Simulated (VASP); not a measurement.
# InSb (F-43m) in VASP: single point with PBE

Aim: the single point of InSb with PBE.

All numbers are computed with VASP 6.6.1; they aren't measurements. Logs are shortened: lines on timing, memory, paths and dates and some standing lists are left out, and cuts for length are marked.

### Step 1. The cell of the first run

The structure is cubic, space group F-43m (No. 216). The conventional cell has a = 6.635 Å, b = 6.635 Å, c = 6.635 Å, α = 90.00°, β = 90.00°, γ = 90.00°. In (site symmetry -43m) has 4 Sb at 2.87 Å within 3.8 Å. Sb (site symmetry -43m) has 4 In at 2.87 Å within 3.8 Å.

### Step 2. Single point, PBE

Contents of INCAR:

```
ALGO     = Normal         # electronic algorithm
EDIFF    = 1E-6           # SCF threshold, eV
ENCUT    = 500            # plane-wave cutoff, eV
GGA      = PE             # functional
GGA_COMPAT= F            
ISIF     = 2              # what is computed and relaxed
ISMEAR   = 0              # smearing method
LASPH    = T              # aspherical terms in the spheres
LCHARG   = T              # write CHGCAR
LELF     = T              # ELF
LREAL    = F              # projectors in reciprocal space
LVHAR    = T            
LWAVE    = F              # write WAVECAR
NBANDS   = 16             # bands
NELM     = 120            # most SCF steps
PREC     = Accurate       # precision mode
SIGMA    = 0.1            # smearing width, eV
```

Contents of KPOINTS:

```
k-points
0
Gamma
  12 12 12
```

Contents of POSCAR:

```
InSb
1.0
    0.0000000000      3.3175969493      3.3175969493
    3.3175969493      0.0000000000      3.3175969493
    3.3175969493      3.3175969493      0.0000000000
In Sb
1 1
Direct
    0.0000000000      0.0000000000      0.0000000000
    0.2500000000      0.2500000000      0.2500000000
```

Potentials or basis: VASP PAW PBE potentials, release 64 (In_d, Sb).

On the command line:

```console
cat potpaw_PBE.64/In_d/POTCAR potpaw_PBE.64/Sb/POTCAR > POTCAR
mpirun -np 1 vasp_std > vasp.out
```

OUTCAR:

```text
EDIFF = 1E-6
   ENCUT = 500
   GGA = PE
   ISIF = 2
   ISMEAR = 0
   LASPH = T
   LREAL = F
   NELM = 120
   PREC = Accurate

 ion  position               nearest neighbor table
   1  0.000  0.000  0.000-   2 2.87   2 2.87   2 2.87   2 2.87
   2  0.250  0.250  0.250-   1 2.87   1 2.87   1 2.87   1 2.87

  LATTYP: Found a face centered cubic cell.
 ALAT       =     6.6351938986

  Lattice vectors:

 A1 = (   0.0000000000,   3.3175969493,   3.3175969493)
 A2 = (   3.3175969493,   0.0000000000,   3.3175969493)
 A3 = (   3.3175969493,   3.3175969493,   0.0000000000)

Analysis of symmetry for initial positions (statically):
=====================================================================
 Subroutine PRICEL returns:
 Original cell was already a primitive cell.

 Routine SETGRP: Setting up the symmetry group for a
 face centered cubic supercell.

 Subroutine GETGRP returns: Found 24 space group operations
 (whereof 24 operations were pure point group operations)
 out of a pool of 48 trial point group operations.

The static configuration has the point symmetry T_d .

Analysis of symmetry for dynamics (positions and initial velocities):
=====================================================================
 Subroutine PRICEL returns:
 Original cell was already a primitive cell.

 Routine SETGRP: Setting up the symmetry group for a
 face centered cubic supercell.

 Subroutine GETGRP returns: Found 24 space group operations
 (whereof 24 operations were pure point group operations)
 out of a pool of 48 trial point group operations.

The dynamic configuration has the point symmetry T_d .

 Subroutine INISYM returns: Found 24 space group operations
 (whereof 24 operations are pure point group operations),
 and found     1 'primitive' translations

----------------------------------------------------------------------------------------

                                     Primitive cell

  volume of cell :      73.0299

  direct lattice vectors                    reciprocal lattice vectors
     0.000000000  3.317596949  3.317596949    -0.150711496  0.150711496  0.150711496
     3.317596949  0.000000000  3.317596949     0.150711496 -0.150711496  0.150711496
     3.317596949  3.317596949  0.000000000     0.150711496  0.150711496 -0.150711496

  length of vectors
     4.691790600  4.691790600  4.691790600     0.261039969  0.261039969  0.261039969

[... 73 lines left out ...]
   ICHARG =      2    charge: 1-file 2-atom 10-const
   ISPIN  =      1    spin polarized calculation?
   LNONCOLLINEAR =      F non collinear calculations
   LSORBIT =      F    spin-orbit coupling
   LASPH  =      T    aspherical Exc in radial PAW
   ENCUT  =  500.0 eV  36.75 Ry    6.06 a.u.   8.55  8.55  8.55*2*pi/ulx,y,z
   NELM   =    120;   NELMIN=  2; NELMDL= -5     # of ELM steps
   EDIFF  = 0.1E-05   stopping-criterion for ELM
   LREAL  =      F    real-space projection
   EDIFFG = 0.1E-04   stopping-criterion for IOM
   NSW    =      0    number of steps for IOM
   IBRION =     -1    ionic relax: 0-MD 1-quasi-New 2-CG
   NFREE  =      0    steps in history (QN), initial steepest desc. (CG)
   ISIF   =      2    stress and relaxation
   ISYM   =      2    0-nonsym 1-usesym 2-fastsym
   POTIM  = 0.5000    time-step for ionic-motion
   TEBEG  =    0.0;   TEEND  =   0.0 temperature during run
   PSTRESS=    0.0 pullay stress
   NELECT =      18.0000    total number of electrons
   NUPDOWN=      -1.0000    fix difference up-down
   EMIN   =  10.00;   EMAX   =-10.00  energy-range for DOS
   EFERMI =   0.00;   METHOD = LEGACY
   ISMEAR =     0;   SIGMA  =   0.10  broadening in eV -4-tet -1-fermi 0-gaus
   EFERMI_NEDOS =   21; number of points for ismear=-14 and -15
   IALGO  =     38    algorithm
   IMIX   =      4    mixing-type and parameters
     AMIX     =   0.40;   BMIX     =  1.00
     AMIX_MAG =   1.60;   BMIX_MAG =  1.00
  volume/ion in A,a.u.               =      36.51       246.42
  Fermi-wavevector in a.u.,A,eV,Ry     =   1.026436  1.939684 14.334713  1.053572
  Thomas-Fermi vector in A             =   2.160329
   LORBIT       =      0    0 simple, 1 ext, 2 COOP (PROOUT), +10 PAW based schemes
   GGA     = PE    functional components
   LHFCALC =     F    Hartree Fock is set to
   AEXX    =    0.0000 exact exchange contribution
   IVDW    =     0    specifies the selected vdW correction
   LEPSILON=     F    determine dielectric tensor
   LRPA    =     F    only Hartree local field effects (RPA)
 non-spin polarized calculation
 Gauss-broadening in eV      SIGMA  =   0.10
  energy-cutoff  :      500.00
  volume of cell :       73.03
 maximum number of plane-waves:      1880
 NGX is ok and might be reduce to    36

 number of electron      18.0000008 magnetization

 Free energy of the ion-electron system (eV)
  ---------------------------------------------------
  ext. energy  EPLUGINS =         0.00000000
  ---------------------------------------------------
  free energy    TOTEN  =        -6.95323028 eV

  energy without entropy =       -6.95307608  energy(sigma->0) =       -6.95315318

 E-fermi :   4.4400     XC(G=0):  -8.3832

 val. band max:        4.3785736059   @ k =   0.0000   0.0000   0.0000
 cond. band min:       4.7974327377   @ k =   0.5000   0.0000   0.0000
 fundamental gap:      0.4188591319
 Fermi energy:         4.4400263363

 k-point     1 :       0.0000    0.0000    0.0000
  band No.  band energies     occupation
      1     -10.0895      2.00000
      2     -10.0895      2.00000
      3     -10.0895      2.00000
      4     -10.0227      2.00000
      5     -10.0227      2.00000
      6      -5.9075      2.00000
[... 433 lines left out ...]
      3     -10.0707      2.00000
      4     -10.0236      2.00000
      5     -10.0216      2.00000
      6      -4.5791      2.00000
[... 8 lines left out ...]
     15      12.4837      0.00000
     16      12.8040      0.00000

 [... further k-points ...]
[... 5 lines left out ...]
  --------------------------------------------------------------------------------------
  -------------------------------------------------------------------------------------
  Total       -0.0127269     -0.0127269     -0.0127269      0.0000000     -0.0000000      0.0000000
  in kB       -0.2792112     -0.2792112     -0.2792112      0.0000000     -0.0000000      0.0000000
  external PRESSURE =      -0.2792112 kB  Pullay stress =       0.0000000 kB

 VOLUME and BASIS-vectors are now :
 -----------------------------------------------------------------------------
  energy-cutoff  :      500.00
  volume of cell :       73.03
      direct lattice vectors                 reciprocal lattice vectors
     0.000000000  3.317596949  3.317596949    -0.150711496  0.150711496  0.150711496
     3.317596949  0.000000000  3.317596949     0.150711496 -0.150711496  0.150711496
     3.317596949  3.317596949  0.000000000     0.150711496  0.150711496 -0.150711496

 POSITION                                       TOTAL-FORCE (eV/Angst)
 -----------------------------------------------------------------------------------
      0.00000      0.00000      0.00000        -0.000000     -0.000000     -0.000000
      1.65880      1.65880      1.65880         0.000000      0.000000      0.000000
 -----------------------------------------------------------------------------------
    total drift:                               -0.000000     -0.000000     -0.000000

  FREE ENERGIE OF THE ION-ELECTRON SYSTEM (eV)
  ---------------------------------------------------
  free  energy   TOTEN  =        -6.9532302782 eV

  energy  without entropy=       -6.9530760822  energy(sigma->0) =       -6.95315318
```

OSZICAR:

```text
N       E                     dE             d eps       ncg     rms          rms(c)
DAV:   1     0.111627617789E+03    0.11163E+03   -0.78275E+03  2304   0.108E+03
DAV:   2     0.195725960427E+00   -0.11143E+03   -0.10808E+03  2624   0.271E+02
DAV:   3    -0.683845233321E+01   -0.70342E+01   -0.70068E+01  2904   0.708E+01
DAV:   4    -0.703868639862E+01   -0.20023E+00   -0.20019E+00  2888   0.143E+01
DAV:   5    -0.704976989964E+01   -0.11084E-01   -0.11083E-01  3440   0.274E+00    0.371E+00
DAV:   6    -0.696123860638E+01    0.88531E-01   -0.14903E-01  3408   0.552E+00    0.215E+00
DAV:   7    -0.695130301146E+01    0.99356E-02   -0.60523E-02  2992   0.219E+00    0.584E-01
DAV:   8    -0.695247833401E+01   -0.11753E-02   -0.70586E-03  3072   0.928E-01    0.211E-01
DAV:   9    -0.695313116108E+01   -0.65283E-03   -0.90525E-04  2784   0.263E-01    0.683E-02
DAV:  10    -0.695318364627E+01   -0.52485E-04   -0.48049E-05  3160   0.440E-02    0.316E-02
DAV:  11    -0.695322822481E+01   -0.44579E-04   -0.79694E-05  2624   0.522E-02    0.222E-02
DAV:  12    -0.695322943866E+01   -0.12138E-05   -0.11836E-06  2704   0.690E-03    0.727E-03
DAV:  13    -0.695323027818E+01   -0.83952E-06   -0.16259E-06  2720   0.670E-03
   1 F= -.69532303E+01 E0= -.69531532E+01  d E =-.154196E-03
```

stdout:

```text
POSCAR found type information on POSCAR InSb
 POSCAR found :  2 types and       2 ions
 scaLAPACK will be used
 LDA part: xc-table for (Slater+PW92), standard interpolation
 POSCAR, INCAR and KPOINTS ok, starting setup
 FFT: planning ... GRIDC
 FFT: planning ... GRID_SOFT
 FFT: planning ... GRID
 WAVECAR not read
 entering main loop
```

It took 62 s on 1 thread of Intel Xeon (Emerald Rapids), shared host; peak memory 0.25 GiB.

Results:

```
Free energy            : -6.9532 eV
Pressure               : 0.0 GPa
Band gap on the k mesh : zero (filled and empty bands touch)
```

Levels at points of the mesh, in eV from the Fermi level:
| k point | band 6 | band 7 | band 8 | band 9 | band 10 | band 11 | band 12 | band 13 |
| --- | --- | --- | --- | --- | --- | --- | --- | --- |
| (0.00, 0.00, 0.00) | -10.35 | -0.65 | -0.06 | -0.06 | -0.06 | 2.90 | 2.90 | 2.90 |
| (0.50, 0.00, 0.00) | -9.15 | -5.36 | -0.96 | -0.96 | 0.36 | 3.74 | 3.74 | 6.06 |
| (0.50, 0.50, 0.00) | -8.63 | -5.68 | -2.10 | -2.10 | 1.30 | 1.41 | 7.67 | 7.67 |

Caveat: semilocal functionals underestimate gaps, and a narrow one can read as zero; spin-orbit coupling is left out, which moves the levels of the heavy elements.

The gap in the log of VASP goes by the Fermi energy; the results here count the filled bands.